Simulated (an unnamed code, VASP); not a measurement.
**Hg in VASP and in the unnamed code**

Contents of INCAR:

```
PREC = Accurate
ENCUT = 520
EDIFF = 1E-6
ISMEAR = -1
SIGMA = 0.1
LREAL = F
LASPH = T
NELM = 80
ALGO = Normal
ISIF = 2
LWAVE = F
LCHARG = F
NBANDS = 32
```

Contents of KPOINTS:

```
Automatic mesh
0
Gamma
  13 13 4
```

Contents of POSCAR:

```
Hg
1.0
    3.0363648562      0.0000000000      0.0000000000
   -1.5181824281      2.6295691007      0.0000000000
    0.0000000000      0.0000000000     10.2204830815
Hg
4
Direct
    0.0000000000      1.0000000000      0.0000000000
    0.0000000000      1.0000000000      0.5000000000
    0.3333333333      0.6666666667      0.2500000000
    0.6666666667      0.3333333333      0.7500000000
```

Input for the unnamed code:

```yaml
crystal:
  lattice:
    - [3.0363648562, 0.0, 0.0]
    - [-1.5181824281, 2.6295691007, 0.0]
    - [0.0, 0.0, 10.2204830815]
  atoms:
    - { symbol: Hg, position: [0.0, 1.0, 0.0] }
    - { symbol: Hg, position: [0.0, 1.0, 0.5] }
    - { symbol: Hg, position: [0.3333333333, 0.6666666667, 0.25] }
    - { symbol: Hg, position: [0.6666666667, 0.3333333333, 0.75] }
hamiltonian:
  xc: lda
  pseudopotentials:
    kind: paw
    paw:
      Hg: "pseudopotentials/Hg.paw"
basis:
  ecutwfc: 420
  fft_grid_basis: typed
kpoints:
  mp_grid: { grid: [13, 13, 4], shift: [0, 0, 0] }
magnetization:
  spin_polarized: false
scf:
  occupations: { method: fermi_dirac, width: 0.1 }
  lower_state_search: "off"
output:
  stress: true
```

Alike in both runs: task single point; functional LDA; k mesh 13 × 13 × 4; occupations fermi-dirac, width 0.1 eV; no spin polarisation.

```csv
,VASP,unnamed code
version,VASP 6.6.1,unnamed code
potentials or method,"VASP PAW LDA potentials, release 64 (Hg), cutoff 520 eV","plane waves (420 eV) with PAW, scalar-relativistic"
valence electrons in the cell,48,80
```

```csv
,VASP,unnamed code,unnamed code less VASP
pressure (GPa),6.3,5.4,-0.96
"traceless stress, the component that is largest in VASP (GPa)",-0.30,-0.27,+0.034
```

LDA's correlation is that of Perdew and Zunger in VASP and of Perdew and Wang (1992) in the unnamed code. VASP's potentials hold 48 valence electrons a cell and the unnamed code's 80, so a difference there can come from the potentials and not from the codes.

Spin-orbit coupling is off throughout.

Cost of the runs:

- unnamed code: 4.2 s of wall time on 2 threads of an Arm Neoverse V1.

Each time is that of a single run on a shared host, so it is rough. A run may also have computed things that aren't shown. The unnamed code was a development build. These times show the scale of the cost.
